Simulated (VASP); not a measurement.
Si6O11 (a cell with a defect), 17 atoms in the cell. The cell holds a defect, 17 atoms: a = 4.867 Å, b = 5.365 Å, c = 8.429 Å, α = 90.00°, β = 90.00°, γ = 90.00°.  This cell differs from its parent crystal: atoms taken out, atom 12 moved 0.625 of the way to it and -0.375 Å across, host rigid.

```yaml
Program: VASP 6.6.1
Task: single point
Functional: LDA
Potentials_or_basis: VASP PAW LDA potentials, release 64 (Si, O)
Cutoff: 520 eV
k_mesh: 4 × 4 × 2
Occupations: gaussian, width 0.05 eV
Spin: no spin polarisation
Dipole_correction: no
Charge: 2
Further_INCAR_settings: LREAL = Auto; ALGO = Normal; EDIFF = 1e-06; NBANDS = 59; NELECT = 88.0
```

Potentials or basis: VASP PAW LDA potentials, release 64 (Si, O).

Run with:

```sh
$ cat potpaw_LDA.64/Si/POTCAR potpaw_LDA.64/O/POTCAR > POTCAR
$ mpirun -np 1 vasp_std > vasp.out
```

Hardware: 1 thread of AMD EPYC 7R43 64-Core Processor (Zen 3) (shared host).

Task: Estimate the wall time of this run.

Result: It took 7.6 min on 1 thread of AMD EPYC 7R43 64-Core Processor (Zen 3), with other jobs on the host, peak memory 0.27 GiB. Counts: scf iterations 15, k points 20.
